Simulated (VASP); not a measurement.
BiPt, 4 atoms in the cell. The structure is hexagonal, space group P6_3/mmc (No. 194). The conventional cell has a = 4.429 Å, b = 4.429 Å, c = 5.581 Å, α = 90.00°, β = 90.00°, γ = 120.00°. Within 3.8 Å of Bi (site symmetry -6m2) lie 6 Pt at 2.91 Å and 6 Bi at 3.78 Å. Within 3.7 Å of Pt (site symmetry -3m) lie 2 Pt at 2.79 Å and 6 Bi at 2.91 Å. 

* Program: VASP 6.6.1
* Task: single point
* Functional: r2SCAN
* Potentials or basis: VASP PAW PBE potentials, release 64 (Bi_d, Pt)
* Cutoff: 550 eV
* k mesh: 12 × 12 × 8
* Occupations: gaussian, width 0.1 eV
* Spin: no spin polarisation
* Dipole correction: no
* Further INCAR settings: ALGO = Normal; EDIFF = 1e-06; NBANDS = 33

Potentials or basis: VASP PAW PBE potentials, release 64 (Bi_d, Pt).

Launch:

```sh
$ cat potpaw_PBE.64/Bi_d/POTCAR potpaw_PBE.64/Pt/POTCAR > POTCAR
$ cp INCAR.step1 INCAR
$ mpirun -np 1 vasp_std > vasp.out
$ cp INCAR.step2 INCAR
$ mpirun -np 1 vasp_std > vasp.out
```

Hardware: 1 thread of Intel(R) Xeon(R) 6975P-C (Granite Rapids) (shared host).

Q: How long does it take, and how much memory?

A: It took 7.3 min on 1 thread of Intel(R) Xeon(R) 6975P-C (Granite Rapids) (shared host), peak memory 0.45 GiB. Counts: k points 95.
